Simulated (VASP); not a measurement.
# C in VASP: notebook

The runs below take C through single point, with PBE.

Program: VASP 6.6.1. These are calculated values, not measurements. Logs are shortened: lines on timing, memory, paths and dates and some standing lists are left out, and cuts for length are marked.

## Step 1: The cell of the first run

The cell holds a repeated cell, 12 atoms: a = 2.526 Å, b = 2.526 Å, c = 12.373 Å, α = 90.00°, β = 90.00°, γ = 120.00°.

## Step 2: Single point, PBE

INCAR reads:

```
SYSTEM = C
PREC = Accurate
ENCUT = 520
EDIFF = 1E-6
ISMEAR = 0
SIGMA = 0.03
LREAL = .False.
LASPH = .True.
NELM = 120
ALGO = Normal
ISIF = 2
LWAVE = .False.
LCHARG = .False.
GGA = PE
NBANDS = 36
GGA_COMPAT = .False.
```

KPOINTS reads:

```
Automatic mesh
0
Gamma
  12 12 4
  0 0 0
```

POSCAR reads:

```
C
1.0
    2.5255586084      0.0000000290      0.0000000000
   -1.2627793293      2.1871978992      0.0000000000
    0.0000000000      0.0000000000     12.3726580755
C
12
Direct
    0.0000000000      0.0000000000      0.0000000000
    0.0000000000      0.0000000000      0.1250000000
    0.3333333333      0.6666666667      0.1666666667
    0.3333333333      0.6666666667      0.2916666667
    0.6666666667      0.3333333333      0.3333333333
    0.6666666667      0.3333333333      0.4583333333
    0.0000000000      0.0000000000      0.5000000000
    0.0000000000      0.0000000000      0.6250000000
    0.3333333333      0.6666666667      0.6666666667
    0.3333333333      0.6666666667      0.7916666667
    0.6666666667      0.3333333333      0.8333333333
    0.6666666667      0.3333333333      0.9583333333
```

Potentials or basis: VASP PAW PBE potentials, release 64 (C).

Command:

```
$ cat potpaw_PBE.64/C/POTCAR > POTCAR
$ mpirun -np 1 vasp_std > vasp.out
```

OUTCAR:

```text
SYSTEM = C
   PREC = Accurate
   ENCUT = 520
   EDIFF = 1E-6
   ISMEAR = 0
   LREAL = .False.
   LASPH = .True.
   NELM = 120
   ISIF = 2
   GGA = PE

 ion  position               nearest neighbor table
   1  0.000  0.000  0.000-   2 1.55  12 1.55  12 1.55  12 1.55
   2  0.000  0.000  0.125-   1 1.55   3 1.55   3 1.55   3 1.55
   3  0.333  0.667  0.167-   4 1.55   2 1.55   2 1.55   2 1.55
   4  0.333  0.667  0.292-   3 1.55   5 1.55   5 1.55   5 1.55
   5  0.667  0.333  0.333-   6 1.55   4 1.55   4 1.55   4 1.55
   6  0.667  0.333  0.458-   5 1.55   7 1.55   7 1.55   7 1.55
   7  0.000  0.000  0.500-   8 1.55   6 1.55   6 1.55   6 1.55
   8  0.000  0.000  0.625-   7 1.55   9 1.55   9 1.55   9 1.55
   9  0.333  0.667  0.667-  10 1.55   8 1.55   8 1.55   8 1.55
  10  0.333  0.667  0.792-   9 1.55  11 1.55  11 1.55  11 1.55
  11  0.667  0.333  0.833-  12 1.55  10 1.55  10 1.55  10 1.55
  12  0.667  0.333  0.958-  11 1.55   1 1.55   1 1.55   1 1.55

  LATTYP: Found a hexagonal cell.
 ALAT       =     2.5255586084
 C/A-ratio  =     4.8989787979

  Lattice vectors:

 A1 = (   2.5255586084,   0.0000000290,   0.0000000000)
 A2 = (  -1.2627793293,   2.1871978992,   0.0000000000)
 A3 = (   0.0000000000,   0.0000000000,  12.3726580755)

Analysis of symmetry for initial positions (statically):
=====================================================================
 Subroutine PRICEL returns following result:

  LATTYP: Found a face centered cubic cell.
 ALAT       =     3.5716789027

  Lattice vectors:

 A1 = (   1.2627793124,  -0.7290659567,   2.0621096797)
 A2 = (  -0.0000000169,   1.4581319425,   2.0621096797)
 A3 = (  -1.2627792956,  -0.7290659859,   2.0621096784)

   6 primitive cells build up your supercell.

 Routine SETGRP: Setting up the symmetry group for a
 hexagonal supercell.

 Subroutine GETGRP returns: Found 12 space group operations
 (whereof  6 operations were pure point group operations)
 out of a pool of 24 trial point group operations.

The static configuration has the point symmetry C_3v.
 The point group associated with its full space group is D_3d.

Analysis of symmetry for dynamics (positions and initial velocities):
=====================================================================
 Subroutine PRICEL returns following result:

  LATTYP: Found a face centered cubic cell.
 ALAT       =     3.5716789027

  Lattice vectors:

 A1 = (   1.2627793124,  -0.7290659567,   2.0621096797)
 A2 = (  -0.0000000169,   1.4581319425,   2.0621096797)
 A3 = (  -1.2627792956,  -0.7290659859,   2.0621096784)

   6 primitive cells build up your supercell.

 Routine SETGRP: Setting up the symmetry group for a
 hexagonal supercell.

 Subroutine GETGRP returns: Found 12 space group operations
 (whereof  6 operations were pure point group operations)
 out of a pool of 24 trial point group operations.

The dynamic configuration has the point symmetry C_3v.
 The point group associated with its full space group is D_3d.

 Subroutine INISYM returns: Found 12 space group operations
 (whereof  6 operations are pure point group operations),
 and found     6 'primitive' translations

----------------------------------------------------------------------------------------

                                     Primitive cell

  volume of cell :      11.3909

  direct lattice vectors                    reciprocal lattice vectors
     1.262779312 -0.729065957  2.062109680     0.395952010 -0.228602993  0.161646753
    -0.000000017  1.458131943  2.062109680    -0.000000005  0.457205996  0.161646753
    -1.262779296 -0.729065986  2.062109678    -0.395952005 -0.228603002  0.161646753

  length of vectors
     2.525558372  2.525558372  2.525558371     0.484940198  0.484940197  0.484940198

  position of ions in fractional coordinates (direct lattice)
     0.000000000  0.000000000  0.000000000
     0.250000000  0.250000000  0.250000000

  ion indices of the primitive-cell ions
   primitive index   ion index
                 1           1
                 2           2

----------------------------------------------------------------------------------------

 KPOINTS: Automatic mesh

Automatic generation of k-mesh.
 Grid dimensions read from file:
 generate k-points for:   12   12    4

 Generating k-lattice:

  Cartesian coordinates                     Fractional coordinates (reciprocal lattice)
     0.032996000  0.019050250  0.000000000     0.083333333 -0.000000000  0.000000000
    -0.000000000  0.038100500  0.000000000    -0.000000000  0.083333333  0.000000000
     0.000000000  0.000000000  0.020205844     0.000000000  0.000000000  0.250000000

  Length of vectors
     0.038100500  0.038100500  0.020205844

  Shift w.r.t. Gamma in fractional coordinates (k-lattice)
     0.000000000  0.000000000  0.000000000

 Subroutine IBZKPT returns following result:
 ===========================================

 Found     69 irreducible k-points:

 Following reciprocal coordinates:
            Coordinates               Weight
  0.000000  0.000000  0.000000      1.000000
  0.083333 -0.000000  0.000000      6.000000
  0.166667 -0.000000  0.000000      6.000000
  0.250000 -0.000000  0.000000      6.000000
  0.333333 -0.000000  0.000000      6.000000
  0.416667 -0.000000  0.000000      6.000000
[... 16 lines left out ...]
  0.166667 -0.000000  0.250000      6.000000
 -0.000000  0.166667  0.250000      6.000000
 [... further k-points ...]
   k-points           NKPTS =     69   k-points in BZ     NKDIM =     69   number of bands    NBANDS=     36
   number of dos      NEDOS =    301   number of ions     NIONS =     12
   total plane-waves  NPLWV =  38400
   dimension x,y,z NGX =    20 NGY =   20 NGZ =   96
   dimension x,y,z NGXF=    40 NGYF=   40 NGZF=  192
   ions per type =              12
   NGX,Y,Z   is equivalent  to a cutoff of  13.17, 13.17, 12.90 a.u.
   NGXF,Y,Z  is equivalent  to a cutoff of  26.33, 26.33, 25.80 a.u.
 SYSTEM =  C
   PREC   = accura    normal or accurate (medium, high low for compatibility)
   ISTART =      0    job   : 0-new  1-cont  2-samecut
   ICHARG =      2    charge: 1-file 2-atom 10-const
   ISPIN  =      1    spin polarized calculation?
   LNONCOLLINEAR =      F non collinear calculations
   LSORBIT =      F    spin-orbit coupling
   LASPH  =      T    aspherical Exc in radial PAW
   ENCUT  =  520.0 eV  38.22 Ry    6.18 a.u.   4.70  4.70 23.00*2*pi/ulx,y,z
   NELM   =    120;   NELMIN=  2; NELMDL= -5     # of ELM steps
   EDIFF  = 0.1E-05   stopping-criterion for ELM
   LREAL  =      F    real-space projection
   EDIFFG = 0.1E-04   stopping-criterion for IOM
   NSW    =      0    number of steps for IOM
   IBRION =     -1    ionic relax: 0-MD 1-quasi-New 2-CG
   NFREE  =      0    steps in history (QN), initial steepest desc. (CG)
   ISIF   =      2    stress and relaxation
   ISYM   =      2    0-nonsym 1-usesym 2-fastsym
   POTIM  = 0.5000    time-step for ionic-motion
   TEBEG  =    0.0;   TEEND  =   0.0 temperature during run
   PSTRESS=    0.0 pullay stress
   NELECT =      48.0000    total number of electrons
   NUPDOWN=      -1.0000    fix difference up-down
   EMIN   =  10.00;   EMAX   =-10.00  energy-range for DOS
   EFERMI =   0.00;   METHOD = LEGACY
   ISMEAR =     0;   SIGMA  =   0.03  broadening in eV -4-tet -1-fermi 0-gaus
   EFERMI_NEDOS =   21; number of points for ismear=-14 and -15
   IALGO  =     38    algorithm
   IMIX   =      4    mixing-type and parameters
     AMIX     =   0.40;   BMIX     =  1.00
     AMIX_MAG =   1.60;   BMIX_MAG =  1.00
  volume/ion in A,a.u.               =       5.70        38.43
  Fermi-wavevector in a.u.,A,eV,Ry     =   1.455188  2.749906 28.811312  2.117572
  Thomas-Fermi vector in A             =   2.572251
   LORBIT       =      0    0 simple, 1 ext, 2 COOP (PROOUT), +10 PAW based schemes
   GGA     = PE    functional components
   LHFCALC =     F    Hartree Fock is set to
   AEXX    =    0.0000 exact exchange contribution
   IVDW    =     0    specifies the selected vdW correction
   LEPSILON=     F    determine dielectric tensor
   LRPA    =     F    only Hartree local field effects (RPA)
 non-spin polarized calculation
 Gauss-broadening in eV      SIGMA  =   0.03
  energy-cutoff  :      520.00
  volume of cell :       68.35
 maximum number of plane-waves:      1871
 NGX is ok and might be reduce to    20

 number of electron      47.9999995 magnetization

 Free energy of the ion-electron system (eV)
  ---------------------------------------------------
  ext. energy  EPLUGINS =         0.00000000
  ---------------------------------------------------
  free energy    TOTEN  =      -109.11475209 eV

  energy without entropy =     -109.11475209  energy(sigma->0) =     -109.11475209

 E-fermi :   9.8350     XC(G=0): -13.2301

 val. band max:        9.6699411361   @ k =   0.0000   0.0000   0.0000
 cond. band min:      13.8419000879   @ k =   0.3333  -0.0000   0.2500
 fundamental gap:      4.1719589518
 Fermi energy:         9.8350288052

 k-point     1 :       0.0000    0.0000    0.0000
  band No.  band energies     occupation
      1     -11.7515      2.00000
      2     -10.9867      2.00000
      3     -10.9866      2.00000
      4      -8.7441      2.00000
      5      -8.7441      2.00000
      6      -5.9994      2.00000
[... 28 lines left out ...]
     35      17.9640      0.00000
     36      18.0415      0.00000

 k-point     2 :       0.0833   -0.0000    0.0000
  band No.  band energies     occupation
      1     -11.5810      2.00000
      2     -10.8175      2.00000
      3     -10.8173      2.00000
      4      -8.5802      2.00000
      5      -8.5796      2.00000
      6      -5.8488      2.00000
[... 850 lines left out ...]
 k-point    24 :      -0.0000    0.1667    0.2500
  band No.  band energies     occupation
      1     -11.0236      2.00000
      2     -10.6425      2.00000
      3      -9.8888      2.00000
      4      -8.7704      2.00000
      5      -7.3410      2.00000
      6      -5.7826      2.00000
[... 28 lines left out ...]
     35      18.8746      0.00000
     36      18.8805      0.00000

 [... further k-points ...]

------------------------ aborting loop because EDIFF is reached ----------------------------------------

  FORCE on cell =-STRESS in cart. coord.  units (eV):
  Direction    XX          YY          ZZ          XY          YZ          ZX
  --------------------------------------------------------------------------------------
  -------------------------------------------------------------------------------------
  Total        0.2686656      0.2686656      0.2674753      0.0000000     -0.0000000     -0.0000000
  in kB        6.2981656      6.2981656      6.2702631      0.0000000     -0.0000000     -0.0000000
  external PRESSURE =       6.2888648 kB  Pullay stress =       0.0000000 kB

 VOLUME and BASIS-vectors are now :
 -----------------------------------------------------------------------------
  energy-cutoff  :      520.00
  volume of cell :       68.35
      direct lattice vectors                 reciprocal lattice vectors
     2.525558608  0.000000029  0.000000000     0.395952004  0.228603002  0.000000000
    -1.262779329  2.187197899  0.000000000    -0.000000005  0.457205996  0.000000000
     0.000000000  0.000000000 12.372658076     0.000000000  0.000000000  0.080823376

 POSITION                                       TOTAL-FORCE (eV/Angst)
 -----------------------------------------------------------------------------------
      0.00000      0.00000      0.00000        -0.000000      0.000000      0.000037
      0.00000      0.00000      1.54658         0.000000     -0.000000     -0.000037
     -0.00000      1.45813      2.06211        -0.000000     -0.000000      0.000037
     -0.00000      1.45813      3.60869         0.000000      0.000000     -0.000037
      1.26278      0.72907      4.12422        -0.000000      0.000000      0.000037
      1.26278      0.72907      5.67080         0.000000     -0.000000     -0.000037
      0.00000      0.00000      6.18633        -0.000000      0.000000      0.000037
      0.00000      0.00000      7.73291         0.000000     -0.000000     -0.000037
     -0.00000      1.45813      8.24844        -0.000000      0.000000      0.000037
     -0.00000      1.45813      9.79502         0.000000     -0.000000     -0.000037
      1.26278      0.72907     10.31055        -0.000000      0.000000      0.000037
      1.26278      0.72907     11.85713         0.000000     -0.000000     -0.000037
 -----------------------------------------------------------------------------------
    total drift:                               -0.000000      0.000000      0.000000

  FREE ENERGIE OF THE ION-ELECTRON SYSTEM (eV)
  ---------------------------------------------------
  free  energy   TOTEN  =      -109.1147520947 eV

  energy  without entropy=     -109.1147520947  energy(sigma->0) =     -109.11475209
```

It took 2.5 min on 1 thread of Intel Xeon 8481C, shared host; peak memory 0.25 GiB.

Results:

```
Free energy            : -109.1148 eV
Pressure               : 0.6 GPa
Band gap on the k mesh : 4.17 eV
```

## Step 3: Single point, PBE

INCAR: that of step 2 with these lines changed.

```diff
@@ -12,4 +12,6 @@
 LWAVE = .False.
-LCHARG = .False.
+LCHARG = .True.
 GGA = PE
+LELF = .True.
+LVHAR = .True.
 NBANDS = 36
```

KPOINTS reads:

```
regular mesh
0
Gamma
  12 12 4
  0 0 0
```

POSCAR reads:

```
C
1.0
    2.5255585711      0.0000000000      0.0000000000
   -1.2627793357      2.1871979460      0.0000000000
    0.0000000000      0.0000000000     12.3726580755
C
12
Direct
    0.0000000000      0.0000000000      0.0000000000
    0.0000000000      0.0000000000      0.1250000000
    0.3333330000      0.6666670000      0.1666666937
    0.3333330000      0.6666670000      0.2916666937
    0.6666670000      0.3333330000      0.3333333874
    0.6666670000      0.3333330000      0.4583333874
    0.0000000000      0.0000000000      0.5000000811
    0.0000000000      0.0000000000      0.6250000811
    0.3333330000      0.6666670000      0.6666667748
    0.3333330000      0.6666670000      0.7916667748
    0.6666670000      0.3333330000      0.8333334685
    0.6666670000      0.3333330000      0.9583334685
```

Potentials or basis: VASP PAW PBE potentials, release 64 (C).

Command:

```
$ cat potpaw_PBE.64/C/POTCAR > POTCAR
$ mpirun -np 1 vasp_std > vasp.out
```

It took 2.8 min on 1 thread of Intel Xeon 8481C, shared host; peak memory 0.25 GiB.

Results (log left out):

```yaml
Free_energy: -109.1148 eV
Pressure: 0.6 GPa
Band_gap_on_the_k_mesh: 4.17 eV
```

Levels at points of the mesh, in eV from the valence-band top:
```tsv
k point	band 22	band 23	band 24	band 25	band 26	band 27
(0.00, 0.00, 0.00)	0.00	0.00	0.00	5.58	5.58	5.58
(0.50, 0.00, 0.00)	-3.95	-2.79	-2.79	4.75	4.75	5.26
(0.00, 0.00, 0.50)	-0.32	-0.32	-0.32	6.00	6.00	6.00
(0.50, 0.00, 0.50)	-3.44	-3.14	-3.14	4.76	4.76	5.89
```
